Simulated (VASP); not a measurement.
# TeAs3: relaxation of cell and atoms with PBE

TeAs3:

```
Te As
1.0
     5.11859    0.00000    0.00000
    -2.55930    4.43283    0.00000
     0.00000    0.00000    5.39147
Te As
1 3
Direct
  0.00000 0.00000 0.00000
  0.00000 0.00000 0.50000
  0.33333 0.66667 0.00000
  0.66667 0.33333 0.00000
```

* Program: VASP 6.6.1
* Task: relaxation of cell and atoms
* Functional: PBE
* Potentials or basis: VASP PAW PBE potentials, release 64 (Te, As)
* Cutoff: 500 eV
* k mesh: 12 × 12 × 10
* Occupations: gaussian, width 0.1 eV
* Spin: no spin polarisation
* Dipole correction: no
* Further INCAR settings: ALGO = Normal; EDIFF = 1e-07; IBRION = 2; EDIFFG = -0.01; NSW = 100; ISIF = 3

The relaxed volume is 30.61 Å³/atom and the relaxed cell is a = 5.112 Å, b = 5.112 Å, c = 5.412 Å, α = 90.00°, β = 90.00°, γ = 120.00°. The space group after relaxing (to 0.1 Å) is P6/mmm (No. 191), the energy gained by relaxing is 0.2 meV/atom and the ionic steps are 2. The pressure after relaxing is 0.0 GPa and the band gap on the k mesh is zero (an odd number of electrons rules out a gap without spin polarisation).

Step by step:
```csv
step,energy change (eV),largest force (eV/Å),pressure (GPa),volume (Å³)
1,0.0000,0.0000,0.04,122.33
2,-0.0008,0.0000,0.00,122.46
```

Final structure:
```
Te As
1.0
     5.11159    0.00000    0.00000
    -2.55580    4.42677    0.00000
     0.00000    0.00000    5.41171
Te As
1 3
Direct
  0.00000 0.00000 0.00000
  0.00000 0.00000 0.50000
  0.33333 0.66667 0.00000
  0.66667 0.33333 0.00000
```

Levels at points of the mesh, in eV from the Fermi level:
| k point | band 6 | band 7 | band 8 | band 9 | band 10 | band 11 | band 12 | band 13 | band 14 |
| --- | --- | --- | --- | --- | --- | --- | --- | --- | --- |
| (0.00, 0.00, 0.00) | -4.52 | -4.52 | -3.41 | -3.41 | -0.98 | 0.35 | 0.35 | 1.09 | 4.17 |
| (0.50, 0.00, 0.00) | -5.39 | -1.88 | -1.51 | -0.50 | -0.21 | -0.14 | -0.12 | 1.52 | 1.76 |
| (0.00, 0.00, 0.50) | -4.32 | -3.38 | -3.38 | -2.55 | -0.50 | -0.50 | 0.14 | 0.27 | 0.85 |
| (0.50, 0.00, 0.50) | -2.82 | -1.27 | -1.08 | -0.99 | -0.77 | 0.00 | 0.75 | 0.94 | 1.43 |

It took 5.8 min on 1 thread of Oxide Virtual Turin-like Processor, on a shared host, peak memory 0.35 GiB.

Caveat: spin-orbit coupling is left out, which moves the levels of the heavy elements; an odd number of electrons without spin polarisation forces a metal; a magnetic or distorted state may lie lower.
